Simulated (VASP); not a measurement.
# ZrS2 in VASP: a series of runs, part 2 of 2

VASP 6.6.1.

### Step 3. Single point, PBE+D3(BJ)

This run uses another cell than the first one.

Input file INCAR:

```
ALGO = Normal ; DIPOL = 0.5 0.5 0.500
EDIFF = 1E-6 ; ENCUT = 400
GGA = PE ; GGA_COMPAT = False
IDIPOL = 3 ; ISIF = 2
ISMEAR = 0 ; IVDW = 12
LASPH = True ; LCHARG = False
LDIPOL = True ; LREAL = False
LWAVE = False ; NBANDS = 19
NELM = 120 ; NELMDL = -8
PREC = Accurate ; SIGMA = 0.02
```

Input file KPOINTS:

```
k-points
0
Gamma
  9 9 1
```

Input file POSCAR:

```
ZrS2
1.0
    3.5760000000      0.0000000000      0.0000000000
   -1.7880000000      3.0969068439      0.0000000000
    0.0000000000      0.0000000000     31.8416303012
S Zr
2 1
Direct
    0.6666666667      0.3333333333      0.4506149658
    0.3333333333      0.6666666667      0.5493850342
    0.0000000000      0.0000000000      0.5000000000
```

Potentials or basis: VASP PAW PBE potentials, release 64 (S, Zr_sv).

The run is started by

```console
cat potpaw_PBE.64/S/POTCAR potpaw_PBE.64/Zr_sv/POTCAR > POTCAR
mpirun -np 1 vasp_std > vasp.out
```

Run time: 82 s. Hardware: 1 thread of Intel Xeon 8481C, shared host; peak memory 0.35 GiB.

The run converged. Its results:

* Free energy: -22.0598 eV
* Largest force: 0.925 eV/Å
* Band gap on the k mesh: 0.62 eV (least direct gap 1.52 eV)
* Dispersion energy per atom: -0.250 eV

Forces in eV/Å, atoms in the order of the input:
```
S    0.000  0.000  0.925
S    0.000  0.000 -0.925
Zr   0.000  0.000  0.000
```

Levels at points of the mesh, in eV from the valence-band top:
```
           k point  band 10  band 11  band 12  band 13  band 14  band 15
(0.00, 0.00, 0.00)    -1.27     0.00     0.00     1.60     1.60     1.95
```

Caveat: semilocal functionals underestimate gaps, and a narrow one can read as zero.

### Step 4. Single point, PBE+D3(BJ)

This run uses another cell than the first one.

Input file INCAR:

```
SYSTEM = ZrS2
ALGO     = Normal         ! electronic algorithm
DIPOL    = 0.5 0.5 0.500
EDIFF    = 1E-6           ! SCF threshold, eV
ENCUT    = 400            ! plane-wave cutoff, eV
GGA      = PE             ! functional
GGA_COMPAT= .FALSE.      
IDIPOL   = 3            
ISIF     = 2              ! what is computed and relaxed
ISMEAR   = 0              ! smearing method
IVDW     = 12             ! dispersion correction
LASPH    = .TRUE.         ! aspherical terms in the spheres
LCHARG   = .FALSE.        ! write CHGCAR
LDIPOL   = .TRUE.       
LREAL    = .FALSE.        ! projectors in reciprocal space
LWAVE    = .FALSE.        ! write WAVECAR
NBANDS   = 19             ! bands
NELM     = 120            ! most SCF steps
NELMDL   = -8           
PREC     = Accurate       ! precision mode
SIGMA    = 0.02           ! smearing width, eV
```

Input file KPOINTS:

```
k-points
0
G
  9 9 1
  0 0 0
```

Input file POSCAR:

```
ZrS2
1.0
    3.8680000000      0.0000000000      0.0000000000
   -1.9340000000      3.3497862618      0.0000000000
    0.0000000000      0.0000000000     31.8416303012
S Zr
2 1
Direct
    0.6666666667      0.3333333333      0.4541951845
    0.3333333333      0.6666666667      0.5458048155
    0.0000000000      0.0000000000      0.5000000000
```

The run is started by

```console
cat potpaw_PBE.64/S/POTCAR potpaw_PBE.64/Zr_sv/POTCAR > POTCAR
mpirun -np 1 vasp_std > vasp.out
```

Run time: 3.6 min. Hardware: 1 thread of Intel Xeon 8481C, shared host; peak memory 0.41 GiB.

The run converged. Its results:

```
Free energy                : -21.8479 eV
Largest force              : 0.934 eV/Å
Band gap on the k mesh     : 1.41 eV (least direct gap 1.68 eV)
Dispersion energy per atom : -0.216 eV
```

Forces on the atoms (eV/Å):
```
S    0.000  0.000  0.934
S    0.000  0.000 -0.934
Zr   0.000  0.000  0.000
```

Levels at points of the mesh, in eV from the valence-band top:
| k point | band 8 | band 9 | band 10 | band 11 | band 12 | band 13 | band 14 | band 15 | band 16 | band 17 |
| --- | --- | --- | --- | --- | --- | --- | --- | --- | --- | --- |
| (0.00, 0.00, 0.00) | -2.32 | -2.32 | -0.44 | 0.00 | 0.00 | 1.68 | 1.68 | 2.56 | 4.88 | 4.88 |

### Step 5. Single point, PBE+D3(BJ)

Input file INCAR:

```
PREC     = Accurate       # precision mode
ENCUT    = 400            # plane-wave cutoff, eV
EDIFF    = 1E-6           # SCF threshold, eV
ISMEAR   = 0              # smearing method
SIGMA    = 0.02           # smearing width, eV
LREAL    = F              # projectors in reciprocal space
LASPH    = T              # aspherical terms in the spheres
NELM     = 120            # most SCF steps
ALGO     = Normal         # electronic algorithm
ISIF     = 2              # what is computed and relaxed
LWAVE    = F              # write WAVECAR
LCHARG   = F              # write CHGCAR
LDIPOL   = T            
IDIPOL   = 3            
DIPOL    = 0.5 0.5 0.500
GGA      = PE             # functional
IVDW     = 12             # dispersion correction
NBANDS   = 19             # bands
GGA_COMPAT= F            
NELMDL   = -8
```

Input file KPOINTS:

```
regular mesh
0
Gamma
  9 9 1
```

Input file POSCAR:

```
ZrS2
1.0
    3.5030000000      0.0000000000      0.0000000000
   -1.7515000000      3.0336869895      0.0000000000
    0.0000000000      0.0000000000     31.8416303012
S Zr
2 1
Direct
    0.6666666667      0.3333333333      0.4506149658
    0.3333333333      0.6666666667      0.5493850342
    0.0000000000      0.0000000000      0.5000000000
```

The run is started by

```console
cat potpaw_PBE.64/S/POTCAR potpaw_PBE.64/Zr_sv/POTCAR > POTCAR
mpirun -np 1 vasp_std > vasp.out
```

Wall time 1.8 min (1 thread of Intel Xeon 8481C, shared host); peak memory 0.35 GiB.

It converged, with:

* Free energy: -22.0184 eV
* Largest force: 0.590 eV/Å
* Band gap on the k mesh: 0.43 eV (least direct gap 1.36 eV)
* Dispersion energy per atom: -0.262 eV

Forces in eV/Å, atoms in the order of the input:
```
S    0.000  0.000  0.590
S    0.000  0.000 -0.590
Zr   0.000  0.000  0.000
```

Levels at points of the mesh, in eV from the valence-band top:
| k point | band 8 | band 9 | band 10 | band 11 | band 12 | band 13 | band 14 | band 15 | band 16 | band 17 |
| --- | --- | --- | --- | --- | --- | --- | --- | --- | --- | --- |
| (0.00, 0.00, 0.00) | -2.43 | -2.43 | -1.48 | 0.00 | 0.00 | 1.57 | 1.57 | 1.81 | 4.75 | 4.75 |

Caveat: semilocal functionals underestimate gaps, and a narrow one can read as zero.

### Step 6. Single point, PBE+D3(BJ)

This run uses another cell than the first one.

Input file INCAR:

```
SYSTEM = ZrS2
PREC = Accurate
ENCUT = 400
EDIFF = 1E-6
ISMEAR = 0
SIGMA = 0.02
LREAL = .FALSE.
LASPH = .TRUE.
NELM = 120
ALGO = Normal
ISIF = 2
LWAVE = .FALSE.
LCHARG = .TRUE.
LDIPOL = .TRUE.
IDIPOL = 3
DIPOL = 0.5 0.5 0.500
GGA = PE
IVDW = 12
LELF = .TRUE.
LVHAR = .TRUE.
LVACPOTAV = .TRUE.
NBANDS = 19
GGA_COMPAT = .FALSE.
NELMDL = -8
```

Input file KPOINTS:

```
Automatic mesh
0
G
  9 9 1
  0 0 0
```

Input file POSCAR:

```
ZrS2
1.0
    3.8680000000      0.0000000000      0.0000000000
   -1.9340000000      3.3497862618      0.0000000000
    0.0000000000      0.0000000000     31.8416303012
S Zr
2 1
Direct
    0.6666666667      0.3333333333      0.4565819970
    0.3333333333      0.6666666667      0.5434180030
    0.0000000000      0.0000000000      0.5000000000
```

Potentials or basis: VASP PAW PBE potentials, release 64 (S, Zr_sv).

The run is started by

```console
cat potpaw_PBE.64/S/POTCAR potpaw_PBE.64/Zr_sv/POTCAR > POTCAR
mpirun -np 1 vasp_std > vasp.out
```

OUTCAR:

```text
SYSTEM = ZrS2
   PREC = Accurate
   ENCUT = 400
   EDIFF = 1E-6
   ISMEAR = 0
   LREAL = .FALSE.
   LASPH = .TRUE.
   NELM = 120
   ISIF = 2
   GGA = PE
   IVDW = 12
   NELMDL = -8
 IVDW          = 12

 ion  position               nearest neighbor table
   1  0.667  0.333  0.457-   3 2.63   3 2.63   3 2.63
   2  0.333  0.667  0.543-   3 2.63   3 2.63   3 2.63
   3  0.000  0.000  0.500-   1 2.63   2 2.63   2 2.63   1 2.63   1 2.63   2 2.63

  LATTYP: Found a hexagonal cell.
 ALAT       =     3.8680000000
[... 454 lines left out ...]

  FORCE on cell =-STRESS in cart. coord.  units (eV):
  Direction    XX          YY          ZZ          XY          YZ          ZX
  --------------------------------------------------------------------------------------
  -------------------------------------------------------------------------------------
  Total      -4.09465    -4.09465    -0.78929     0.00000    -0.00000     0.00000
  in kB     -15.90115   -15.90115    -3.06512     0.00000    -0.00000     0.00000
  external pressure =      -11.62 kB  Pullay stress =        0.00 kB

 VOLUME and BASIS-vectors are now :
 -----------------------------------------------------------------------------
  energy-cutoff  :      400.00
  volume of cell :      412.57
      direct lattice vectors                 reciprocal lattice vectors
     3.868000000  0.000000000  0.000000000     0.258531541  0.149263255  0.000000000
    -1.934000000  3.349786262  0.000000000     0.000000000  0.298526509  0.000000000
     0.000000000  0.000000000 31.841630301     0.000000000  0.000000000  0.031405427

 POSITION                                       TOTAL-FORCE (eV/Angst)
 -----------------------------------------------------------------------------------
      1.93400      1.11660     14.53832        -0.000000     -0.000000      0.270936
     -0.00000      2.23319     17.30332         0.000000      0.000000     -0.270936
      0.00000      0.00000     15.92082        -0.000000      0.000000      0.000000
 -----------------------------------------------------------------------------------
    total drift:                               -0.000000     -0.000000      0.000000

  FREE ENERGIE OF THE ION-ELECTRON SYSTEM (eV)
  ---------------------------------------------------
  free  energy   TOTEN  =       -21.9399917965 eV

  energy  without entropy=      -21.9399917965  energy(sigma->0) =      -21.93999180

 vacuum level on the upper side and lower side of the slab         1.842         1.842
```

Wall time 2.5 min (1 thread of Intel Xeon 8481C, shared host); peak memory 0.41 GiB.

What came out:

```yaml
Free_energy: -21.9400 eV
Largest_force: 0.271 eV/Å
Band_gap_on_the_k_mesh: 1.61 eV (least direct gap 1.72 eV)
Dispersion_energy_per_atom: -0.219 eV
Ionisation_potential_of_the_upper_face: 6.70 eV
```

Forces in eV/Å, atoms in the order of the input:
```
S    0.000  0.000  0.271
S    0.000  0.000 -0.271
Zr   0.000  0.000  0.000
```

### Step 7. The runs side by side

```tsv
cell	gap on the mesh (eV)	largest force (eV/Å)
a = 3.503, b = 3.503, c = 31.842 Å, angles 90.0, 90.0, 120.0°, 3 atoms, atomic positions A	0.81	0.90
a = 3.576, b = 3.576, c = 31.842 Å, angles 90.0, 90.0, 120.0°, 3 atoms, atomic positions B	0.62	0.93
a = 3.868, b = 3.868, c = 31.842 Å, angles 90.0, 90.0, 120.0°, 3 atoms, atomic positions A	1.41	0.93
a = 3.503, b = 3.503, c = 31.842 Å, angles 90.0, 90.0, 120.0°, 3 atoms, atomic positions B	0.43	0.59
a = 3.868, b = 3.868, c = 31.842 Å, angles 90.0, 90.0, 120.0°, 3 atoms, atomic positions C	1.61	0.27
```

Alike in all rows: task single point; level PBE+D3(BJ); potentials or basis VASP PAW PBE potentials, release 64 (S, Zr_sv); no spin polarisation; k mesh 9 × 9 × 1; cutoff (eV) 400; smearing gaussian 0.02 eV.

Caveats: semilocal functionals underestimate gaps, and a narrow one can read as zero (at least some runs).

Absolute energies hang on the potentials; compare differences alone.
